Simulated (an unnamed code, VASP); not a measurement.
**Zn: VASP beside the unnamed code**

```
CELL_PARAMETERS angstrom
2.61962 0.00000 0.00000
-1.30981 2.26866 0.00000
0.00000 0.00000 4.86284
ATOMIC_POSITIONS crystal
Zn 0.33333 0.66667 0.25000
Zn 0.66667 0.33333 0.75000
```

Change from the starting cell: volume scaled by 0.95, PAW files.

Alike in both runs: task electric field gradients; functional PBE; k mesh 18 × 18 × 8; occupations fermi-dirac, width 0.03 eV; no spin polarisation.

|  | VASP | unnamed code |
| --- | --- | --- |
| version | VASP 6.6.1 | unnamed code |
| potentials or method | VASP PAW PBE potentials, release 64 (Zn) | PAW with the unnamed code's default frozen-core files, scalar-relativistic |
| plane-wave cutoff (eV) | 400 | 420 |
| valence electrons in the cell | 24 | 24 |

```tsv
	VASP	unnamed code	unnamed code less VASP
pressure (GPa)	3.7	3.9	+0.23
traceless stress, the component that is largest in VASP (GPa)	-0.15	-0.04	+0.109
size of Vzz on the site where it differs most (V/Å²)	38.6	38.1	-0.53
```
